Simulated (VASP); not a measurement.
# BeS (P2_1/m) in VASP: a series of runs, part 2 of 2

VASP 6.6.1. The steps go on from the part before.

### 3 Single point, PBE (shear xy strain -3.1%)

INCAR reads:

```
SYSTEM = BeS
ALGO = Normal
EDIFF = 1E-6
ENCUT = 520
GGA = PE
ISIF = 2
ISMEAR = -1
LASPH = .TRUE.
LCHARG = .TRUE.
LELF = .TRUE.
LREAL = .FALSE.
LVHAR = .TRUE.
LWAVE = .FALSE.
NBANDS = 16
NELM = 100
PREC = Accurate
SIGMA = 0.02
```

KPOINTS reads:

```
k-points
0
G
  12 12 6
  0 0 0
```

POSCAR reads:

```
BeS
1.0
    3.3002359560     -0.0508236337      0.0000000000
   -1.6941325359      2.8834999932      0.0000000000
    0.0000000000      0.0000000000      5.2552221102
Be S
2 2
Direct
    0.0000000000      0.0000000000      0.0000000000
    0.0000000000      0.0000000000      0.5000000000
    0.3380987047      0.6666309556      0.2500000000
    0.6619012953      0.3333690444      0.7500000000
```

Potentials or basis: VASP PAW PBE potentials, release 64 (Be, S).

On the command line:

```console
$ cat potpaw_PBE.64/Be/POTCAR potpaw_PBE.64/S/POTCAR > POTCAR
$ mpirun -np 1 vasp_std > vasp.out
```

OUTCAR:

```text
SYSTEM = BeS
   EDIFF = 1E-6
   ENCUT = 520
   GGA = PE
   ISIF = 2
   ISMEAR = -1
   LASPH = .TRUE.
   LREAL = .FALSE.
   NELM = 100
   PREC = Accurate

 ion  position               nearest neighbor table
   1  0.000  0.000  0.000-   4 2.28   3 2.28   4 2.31   3 2.31   3 2.35   4 2.35
   2  0.000  0.000  0.500-   4 2.28   3 2.28   4 2.31   3 2.31   3 2.35   4 2.35
   3  0.338  0.667  0.250-   1 2.28   2 2.28   1 2.31   2 2.31   1 2.35   2 2.35
   4  0.662  0.333  0.750-   1 2.28   2 2.28   1 2.31   2 2.31   1 2.35   2 2.35

  LATTYP: Found a simple monoclinic cell.
 ALAT       =     3.2563205545
 B/A-ratio  =     1.6138528201
 C/A-ratio  =     1.0136063755
 COS(beta)  =    -0.4797730850

  Lattice vectors:

 A1 = (   1.6061034201,   2.8326763595,   0.0000000000)
 A2 = (   0.0000000000,   0.0000000000,  -5.2552221102)
 A3 = (  -3.3002359560,   0.0508236337,   0.0000000000)

Analysis of symmetry for initial positions (statically):
=====================================================================
 Subroutine PRICEL returns:
 Original cell was already a primitive cell.

 Routine SETGRP: Setting up the symmetry group for a
 simple monoclinic supercell.

 Subroutine GETGRP returns: Found  4 space group operations
 (whereof  2 operations were pure point group operations)
 out of a pool of  4 trial point group operations.

The static configuration has the point symmetry S_2 .
 The point group associated with its full space group is C_2h.

Analysis of symmetry for dynamics (positions and initial velocities):
=====================================================================
 Subroutine PRICEL returns:
 Original cell was already a primitive cell.

 Routine SETGRP: Setting up the symmetry group for a
 simple monoclinic supercell.

 Subroutine GETGRP returns: Found  4 space group operations
 (whereof  2 operations were pure point group operations)
 out of a pool of  4 trial point group operations.

The dynamic configuration has the point symmetry S_2 .
 The point group associated with its full space group is C_2h.
[... 125 lines left out ...]
  Fermi-wavevector in a.u.,A,eV,Ry     =   1.123083  2.122320 17.161244  1.261316
  Thomas-Fermi vector in A             =   2.259747
   LORBIT       =      0    0 simple, 1 ext, 2 COOP (PROOUT), +10 PAW based schemes
   GGA     = PE    functional components
   LHFCALC =     F    Hartree Fock is set to
   AEXX    =    0.0000 exact exchange contribution
   IVDW    =     0    specifies the selected vdW correction
   LEPSILON=     F    determine dielectric tensor
   LRPA    =     F    only Hartree local field effects (RPA)
 non-spin polarized calculation
  energy-cutoff  :      520.00
  volume of cell :       49.56
 maximum number of plane-waves:      1352
 NGX is ok and might be reduce to    28
   NGX = 13   NGY = 13   NGZ = 19

 number of electron      16.0000000 magnetization

 Free energy of the ion-electron system (eV)
  ---------------------------------------------------
  ext. energy  EPLUGINS =         0.00000000
  ---------------------------------------------------
  free energy    TOTEN  =       -17.95813474 eV

  energy without entropy =      -17.95813474  energy(sigma->0) =      -17.95813474

 E-fermi :   7.1374     XC(G=0): -10.6035

 val. band max:        6.6869223619   @ k =   0.0000   0.0000   0.0000
 cond. band min:       8.1836013752   @ k =   0.3333   0.3333   0.0000
 fundamental gap:      1.4966790133
 Fermi energy:         7.1373853745

 k-point     1 :       0.0000    0.0000    0.0000
  band No.  band energies     occupation
      1      -8.5056      2.00000
      2      -6.1494      2.00000
      3      -0.4988      2.00000
      4       5.8331      2.00000
      5       5.9119      2.00000
      6       5.9370      2.00000
[... 433 lines left out ...]
      3       0.1881      2.00000
      4       1.1626      2.00000
      5       1.7445      2.00000
      6       2.8315      2.00000
[... 8 lines left out ...]
     15      16.0547      0.00000
     16      17.2468      0.00000

 [... further k-points ...]

------------------------ aborting loop because EDIFF is reached ----------------------------------------

  FORCE on cell =-STRESS in cart. coord.  units (eV):
  Direction    XX          YY          ZZ          XY          YZ          ZX
  --------------------------------------------------------------------------------------
  -------------------------------------------------------------------------------------
  Total        0.0109584      0.0524233     -0.1170857      0.4373321      0.0000000      0.0000000
  in kB        0.3542808      1.6948306     -3.7853465     14.1388226      0.0000000      0.0000000
  external PRESSURE =      -0.5787450 kB  Pullay stress =       0.0000000 kB

 VOLUME and BASIS-vectors are now :
 -----------------------------------------------------------------------------
  energy-cutoff  :      520.00
  volume of cell :       49.56
      direct lattice vectors                 reciprocal lattice vectors
     3.300235956 -0.050823634  0.000000000     0.305775264  0.179651057  0.000000000
    -1.694132536  2.883499993  0.000000000     0.005389495  0.349967235  0.000000000
     0.000000000  0.000000000  5.255222110     0.000000000  0.000000000  0.190286914

 POSITION                                       TOTAL-FORCE (eV/Angst)
 -----------------------------------------------------------------------------------
      0.00000      0.00000      0.00000         0.000000      0.000000      0.000000
      0.00000      0.00000      2.62761         0.000000      0.000000      0.000000
     -0.01356      1.90505      1.31381        -0.015014     -0.000176     -0.000000
      1.61966      0.92763      3.94142         0.015014      0.000176      0.000000
 -----------------------------------------------------------------------------------
    total drift:                                0.000000     -0.000000     -0.000000

  FREE ENERGIE OF THE ION-ELECTRON SYSTEM (eV)
  ---------------------------------------------------
  free  energy   TOTEN  =       -17.9581347353 eV

  energy  without entropy=      -17.9581347353  energy(sigma->0) =      -17.95813474
```

OSZICAR:

```text
N       E                     dE             d eps       ncg     rms          rms(c)
DAV:   1     0.513547221459E+02    0.51355E+02   -0.69625E+03  9472   0.880E+02
DAV:   2    -0.143762660963E+02   -0.65731E+02   -0.58697E+02 13576   0.158E+02
DAV:   3    -0.180678799281E+02   -0.36916E+01   -0.36651E+01 13096   0.403E+01
DAV:   4    -0.181087312332E+02   -0.40851E-01   -0.40841E-01 12048   0.510E+00
DAV:   5    -0.181094861989E+02   -0.75497E-03   -0.75492E-03 13184   0.677E-01    0.949E+00
DAV:   6    -0.179732442042E+02    0.13624E+00   -0.16125E-01 12392   0.214E+00    0.628E+00
DAV:   7    -0.179620463606E+02    0.11198E-01   -0.12012E-01 13328   0.192E+00    0.104E+00
DAV:   8    -0.179580600499E+02    0.39863E-02   -0.12953E-02 11456   0.653E-01    0.128E-01
DAV:   9    -0.179581121642E+02   -0.52114E-04   -0.84777E-04 13312   0.180E-01    0.260E-02
DAV:  10    -0.179581284367E+02   -0.16272E-04   -0.25277E-05 11744   0.341E-02    0.124E-02
DAV:  11    -0.179581344418E+02   -0.60052E-05   -0.70884E-06 11400   0.187E-02    0.987E-03
DAV:  12    -0.179581347353E+02   -0.29346E-06   -0.24840E-07  8144   0.365E-03
   1 F= -.17958135E+02 E0= -.17958135E+02  d E =-.419908E-12
```

stdout:

```text
POSCAR found type information on POSCAR BeS
 POSCAR found :  2 types and       4 ions
 scaLAPACK will be used
 LDA part: xc-table for (Slater+PW92), standard interpolation
 POSCAR, INCAR and KPOINTS ok, starting setup
 FFT: planning ... GRIDC
 FFT: planning ... GRID_SOFT
 FFT: planning ... GRID
 WAVECAR not read
 entering main loop
```

Run time: 78 s. Hardware: 1 thread of Intel Xeon 6975P-C (Granite Rapids), shared host; peak memory 0.31 GiB.

Results:

| Item | Value |
| --- | --- |
| Free energy | -17.9581 eV |
| Pressure | -0.1 GPa |
| Largest force | 0.015 eV/Å |
| Band gap on the k mesh | 1.50 eV (least direct gap 3.43 eV) |

Forces on the atoms (eV/Å):
```
Be   0.000  0.000  0.000
Be   0.000  0.000  0.000
S   -0.015  0.000  0.000
S    0.015  0.000  0.000
```

Stress tensor (GPa, compression positive):
```
 0.04  1.41  0.00
 1.41  0.17  0.00
 0.00  0.00 -0.38
```

Caveat: the cell differs from its parent crystal (shear xy strain -3.1%).
